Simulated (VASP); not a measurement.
Here is a VASP 6.6.1 calculation.

The input INCAR:

```
PREC = Accurate ; ENCUT = 520
EDIFF = 1E-6 ; ISMEAR = -1
SIGMA = 0.05 ; LREAL = Auto
LASPH = True ; NELM = 120
ALGO = Normal ; ISIF = 2
LWAVE = False ; LCHARG = False
GGA = PE ; NBANDS = 148
NELECT = 246.0 ; GGA_COMPAT = False
```

File KPOINTS:

```
Automatic mesh
0
Gamma
  1 1 1
```

Contents of POSCAR:

```
Na3Ti4Si8O24
1.0
    3.3503070000      4.4817240000      5.1265240000
    3.3503070000     -4.4817240000      5.1265240000
    9.8020500000      0.0000000000      0.0000000000
Na Ti Si O
3 4 8 24
Direct
    0.9048602998      0.3109147556      0.3839788944
    0.5772548633      0.1834555128      0.1096389737
    0.4316953372      0.8065510847      0.8874668406
    0.5050544961      0.6796078599      0.4132214604
    0.9646793247      0.8102075187      0.1177186593
    0.0266762128      0.1964769413      0.8945545499
    0.4947230632      0.2865665592      0.6201600593
    0.2102265652      0.0269711930      0.1817900021
    0.2052259596      0.0313866067      0.5777235642
    0.3100238452      0.4503939349      0.3210927294
    0.2656727193      0.4668899294      0.9244994904
    0.7068393794      0.5246773364      0.6925531829
    0.7369607151      0.5595513075      0.0749523513
    0.7683401661      0.9847970474      0.8393501484
    0.7997149951      0.9310483838      0.4416944758
    0.1111785374      1.0073961537      0.0731103578
    0.2363114685      0.0829106789      0.7103726062
    0.3553761493      0.4833402988      0.4585716675
    0.2591564462      0.3750939738      0.8064299180
    0.3902008772      0.8595738239      0.2189104392
    0.3229294028      0.8288061592      0.5461951617
    0.1221849164      0.5653179608      0.2597063163
    0.1094232112      0.6286207343      0.9946925595
    0.0206587344      1.0212558260      0.3547488898
    0.2722898455      0.2062215201      0.4018179893
    0.5078643333      0.5046735969      0.1496918588
    0.2827989402      0.2558896527      0.0753034147
    0.6938334624      0.4442866362      0.5689165294
    0.7566772246      0.5861624851      0.2273886300
    0.8382928622      0.0163993230      0.9628209190
    0.7342176532      0.8947808651      0.3113486323
    0.8421837562      0.3636625443      0.7934610309
    0.8793515224      0.3763531227      0.0285964607
    0.5708348675      0.1071293827      0.8142492261
    0.6629507423      0.1057767619      0.5032852170
    0.4788799492      0.5744458520      0.8072326906
    0.7169399826      0.7564560260      0.9160911277
    0.9712633308     -0.0002155019      0.6789591628
    0.7869803327      0.7389854094      0.6052454632
```

Potentials or basis: VASP PAW PBE potentials, release 64 (Na_pv, Ti_sv, Si, O).

Run with:

```console
$ cat potpaw_PBE.64/Na_pv/POTCAR potpaw_PBE.64/Ti_sv/POTCAR potpaw_PBE.64/Si/POTCAR potpaw_PBE.64/O/POTCAR > POTCAR
$ mpirun -np 1 vasp_gam > vasp.out
```

Q: Predict the largest force.

A: 3.206 eV/Å.

Forces in eV/Å, atoms in the order of the input:
```
Na   0.007  0.141  1.085
Na   0.438  0.051 -0.010
Na   0.358 -0.989  0.283
Ti   0.385  0.073  1.239
Ti   0.275  1.742 -2.678
Ti  -0.850 -0.246  1.298
Ti   0.035 -1.165 -1.679
Si   1.415  0.563  1.076
Si   1.444  0.649 -1.116
Si  -1.221 -1.524 -0.510
Si  -0.822  0.720  0.243
Si   0.730  1.355 -0.013
Si   0.804  0.030 -0.769
Si  -0.550  1.418  0.501
Si  -1.399 -0.125  0.792
O    0.668  1.273  0.883
O    1.603 -0.012  1.101
O   -1.102  0.342 -1.215
O   -2.077 -0.360 -0.270
O    0.288 -0.587  0.454
O   -0.252  0.962  0.144
O    1.935  0.087  0.418
O   -0.746 -0.994  1.245
O   -0.906  0.317 -0.950
O   -0.493 -1.009  1.740
O   -0.058  0.459 -1.651
O    1.515  0.689 -0.879
O   -0.695 -1.053  0.817
O   -0.495 -1.199  0.252
O    0.050  0.052 -1.340
O    1.084  0.820  0.791
O   -1.532 -1.442  0.540
O    0.220  1.312 -0.605
O   -0.352 -0.899 -0.069
O    0.354 -2.245  0.320
O    0.895  0.007 -1.831
O    0.877  0.894  0.505
O   -1.377 -0.799 -0.116
O   -0.452  0.694 -0.024
```

Caveat: the k points lie up to 0.93 Å⁻¹ apart, too coarse for converged energies, forces and pressures; the cell carries a net charge on a neutralising background, which shifts energy and pressure; the atoms stand as in a frame of molecular dynamics.

Time and hardware: the PBE single point behind this (39 atoms in its input) took 6.8 min on one MPI rank of Intel Xeon 8481C. The host was shared with other jobs, which can slow a run.
